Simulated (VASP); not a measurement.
A run of VASP 6.6.1 is set up as follows.

The input INCAR:

```
SYSTEM = RbGeN
  PREC = Accurate
  ENCUT = 520
  EDIFF = 1E-7
  ISMEAR = 0
  SIGMA = 0.1
  LREAL = .False.
  LASPH = .True.
  NELM = 100
  ALGO = Normal
  ISIF = 2
  LWAVE = .False.
  LCHARG = .False.
  GGA = PE
  NBANDS = 21
```

The input KPOINTS:

```
Automatic mesh
0
Gamma
  4 4 4
  0 0 0
```

POSCAR

```
RbGeN
1.0
    3.3111261200     -2.8212770600      0.0000000000
    3.3111261200      2.8212770600      0.0000000000
   -1.1384445100      0.0000000000      4.1833495000
Rb Ge N
1 1 1
Direct
    0.0000000000      0.0000000000      0.0000000000
    0.5000000000      0.5000000000      0.0000000000
    0.5000000000      0.5000000000      0.5000000000
```

Potentials or basis: VASP PAW PBE potentials, release 64 (Rb_sv, Ge_d, N).

Command:

```console
$ cat potpaw_PBE.64/Rb_sv/POTCAR potpaw_PBE.64/Ge_d/POTCAR potpaw_PBE.64/N/POTCAR > POTCAR
$ mpirun -np 1 vasp_std > vasp.out
```

Task: What does it give for the pressure?

Result: -0.3 GPa.

Task: Predict the band gap on the k mesh.

Result: Zero (band 14 reaches 2.60 eV, above the bottom of band 15 at 1.68 eV).

Stress tensor (GPa, compression positive):
```
  3.21   0.00   4.31
  0.00  16.64   0.00
  4.31   0.00 -20.74
```

Caveat: the k points lie up to 0.38 Å⁻¹ apart.

Timing: the PBE single point behind this (3 atoms in its input) took 23 s of wall time on one MPI rank of Intel Xeon Platinum 8488C (Sapphire Rapids). The host was shared, so the time is rough.
